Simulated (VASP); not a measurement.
# GeW (Fm-3m) in VASP: a series of runs, part 2 of 2

VASP 6.6.1. Earlier steps stand in the parts before.

## Step 3: Single point, PBEsol

This run uses another cell than the first one, of 16.39 Å³/atom.

Contents of INCAR:

```
ALGO     = Normal         # electronic algorithm
EDIFF    = 1E-6           # SCF threshold, eV
ENCUT    = 500            # plane-wave cutoff, eV
GGA      = PS             # functional
GGA_COMPAT= False        
ISIF     = 2              # what is computed and relaxed
ISMEAR   = 0              # smearing method
LASPH    = True           # aspherical terms in the spheres
LCHARG   = True           # write CHGCAR
LELF     = True           # ELF
LREAL    = False          # projectors in reciprocal space
LVHAR    = True         
LWAVE    = False          # write WAVECAR
NBANDS   = 21             # bands
NELM     = 120            # most SCF steps
PREC     = Accurate       # precision mode
SIGMA    = 0.05           # smearing width, eV
```

Contents of KPOINTS:

```
k-points
0
Gamma
  14 14 14
```

Contents of POSCAR:

```
GeW
1.0
    0.0000000000      2.5402407261      2.5402407261
    2.5402407261      0.0000000000      2.5402407261
    2.5402407261      2.5402407261      0.0000000000
W Ge
1 1
Direct
    0.0000000000      0.0000000000      0.0000000000
    0.5000000000      0.5000000000      0.5000000000
```

Potentials or basis: VASP PAW PBE potentials, release 64 (W_sv, Ge_d).

On the command line:

```
cat potpaw_PBE.64/W_sv/POTCAR potpaw_PBE.64/Ge_d/POTCAR > POTCAR
mpirun -np 1 vasp_std > vasp.out
```

OUTCAR:

```text
EDIFF = 1E-6
   ENCUT = 500
   GGA = PS
   ISIF = 2
   ISMEAR = 0
   LASPH = True
   LREAL = False
   NELM = 120
   PREC = Accurate

 ion  position               nearest neighbor table
   1  0.000  0.000  0.000-   2 2.54   2 2.54   2 2.54   2 2.54   2 2.54   2 2.54
   2  0.500  0.500  0.500-   1 2.54   1 2.54   1 2.54   1 2.54   1 2.54   1 2.54

  LATTYP: Found a face centered cubic cell.
 ALAT       =     5.0804814522

  Lattice vectors:

 A1 = (   0.0000000000,   2.5402407261,   2.5402407261)
 A2 = (   2.5402407261,   0.0000000000,   2.5402407261)
 A3 = (   2.5402407261,   2.5402407261,   0.0000000000)

Analysis of symmetry for initial positions (statically):
=====================================================================
 Subroutine PRICEL returns:
 Original cell was already a primitive cell.

 Routine SETGRP: Setting up the symmetry group for a
 face centered cubic supercell.

 Subroutine GETGRP returns: Found 48 space group operations
 (whereof 48 operations were pure point group operations)
 out of a pool of 48 trial point group operations.

The static configuration has the point symmetry O_h .

Analysis of symmetry for dynamics (positions and initial velocities):
=====================================================================
 Subroutine PRICEL returns:
 Original cell was already a primitive cell.

 Routine SETGRP: Setting up the symmetry group for a
 face centered cubic supercell.

 Subroutine GETGRP returns: Found 48 space group operations
 (whereof 48 operations were pure point group operations)
 out of a pool of 48 trial point group operations.

The dynamic configuration has the point symmetry O_h .

 Subroutine INISYM returns: Found 48 space group operations
 (whereof 48 operations are pure point group operations),
 and found     1 'primitive' translations

----------------------------------------------------------------------------------------

[... 108 lines left out ...]
   EFERMI_NEDOS =   21; number of points for ismear=-14 and -15
   IALGO  =     38    algorithm
   IMIX   =      4    mixing-type and parameters
     AMIX     =   0.40;   BMIX     =  1.00
     AMIX_MAG =   1.60;   BMIX_MAG =  1.00
  volume/ion in A,a.u.               =      16.39       110.62
  Fermi-wavevector in a.u.,A,eV,Ry     =   1.553255  2.935225 32.825412  2.412600
  Thomas-Fermi vector in A             =   2.657512
   LORBIT       =      0    0 simple, 1 ext, 2 COOP (PROOUT), +10 PAW based schemes
   GGA     = PS    functional components
   LHFCALC =     F    Hartree Fock is set to
   AEXX    =    0.0000 exact exchange contribution
   IVDW    =     0    specifies the selected vdW correction
   LEPSILON=     F    determine dielectric tensor
   LRPA    =     F    only Hartree local field effects (RPA)
 non-spin polarized calculation
 Gauss-broadening in eV      SIGMA  =   0.05
  energy-cutoff  :      500.00
  volume of cell :       32.78
 maximum number of plane-waves:       869
 NGX is ok and might be reduce to    28

 number of electron      27.9999991 magnetization

 Free energy of the ion-electron system (eV)
  ---------------------------------------------------
  ext. energy  EPLUGINS =         0.00000000
  ---------------------------------------------------
  free energy    TOTEN  =       -17.06168688 eV

  energy without entropy =      -17.05747601  energy(sigma->0) =      -17.05958145

 E-fermi :   9.5225     XC(G=0): -12.7980

 val. band max:        9.5144024262   @ k =   0.3571   0.2857   0.0000
 cond. band min:       9.5297797905   @ k =  -0.2143   0.1429   0.0000
 fundamental gap:      0.0153773643
 Fermi energy:         9.5225427426

 k-point     1 :       0.0000    0.0000    0.0000
  band No.  band energies     occupation
      1     -64.9485      2.00000
      2     -29.1481      2.00000
      3     -29.1481      2.00000
      4     -29.1481      2.00000
      5     -14.9672      2.00000
      6     -14.9672      2.00000
[... 565 lines left out ...]
     20      19.3664      0.00000
     21      21.1754      0.00000

 [... further k-points ...]

------------------------ aborting loop because EDIFF is reached ----------------------------------------

  FORCE on cell =-STRESS in cart. coord.  units (eV):
  Direction    XX          YY          ZZ          XY          YZ          ZX
  --------------------------------------------------------------------------------------
  -------------------------------------------------------------------------------------
  Total        0.4555271      0.4555271      0.4555271      0.0000000      0.0000000      0.0000000
  in kB       22.2623060     22.2623060     22.2623060      0.0000000      0.0000000      0.0000000
  external PRESSURE =      22.2623060 kB  Pullay stress =       0.0000000 kB

 VOLUME and BASIS-vectors are now :
 -----------------------------------------------------------------------------
  energy-cutoff  :      500.00
  volume of cell :       32.78
      direct lattice vectors                 reciprocal lattice vectors
     0.000000000  2.540240726  2.540240726    -0.196831739  0.196831739  0.196831739
     2.540240726  0.000000000  2.540240726     0.196831739 -0.196831739  0.196831739
     2.540240726  2.540240726  0.000000000     0.196831739  0.196831739 -0.196831739

 POSITION                                       TOTAL-FORCE (eV/Angst)
 -----------------------------------------------------------------------------------
      0.00000      0.00000      0.00000        -0.000000      0.000000     -0.000000
      2.54024      2.54024      2.54024         0.000000     -0.000000      0.000000
 -----------------------------------------------------------------------------------
    total drift:                                0.000000      0.000000      0.000000

  FREE ENERGIE OF THE ION-ELECTRON SYSTEM (eV)
  ---------------------------------------------------
  free  energy   TOTEN  =       -17.0616868836 eV

  energy  without entropy=      -17.0574760126  energy(sigma->0) =      -17.05958145
```

Run time: 57 s. Hardware: 1 thread of Intel Xeon 8481C, shared host; peak memory 0.21 GiB.

What came out:

- Free energy: -17.0617 eV
- Pressure: 2.2 GPa
- Band gap on the k mesh: zero (bands 14 and 15 overlap by 2.06 eV)

Levels at points of the mesh, in eV from the Fermi level:
```tsv
k point	band 12	band 13	band 14	band 15	band 16	band 17
(0.00, 0.00, 0.00)	-1.79	-1.79	-0.97	-0.97	2.46	2.46
(0.50, 0.00, 0.00)	-3.99	-3.99	0.47	0.47	1.27	4.61
(0.50, 0.50, 0.00)	-3.67	-0.48	-0.48	0.08	1.20	1.20
```

Caveat: the PAW data sets were made with another functional, which shifts forces and pressure a little; spin-orbit coupling is left out, which moves the levels of the heavy elements.
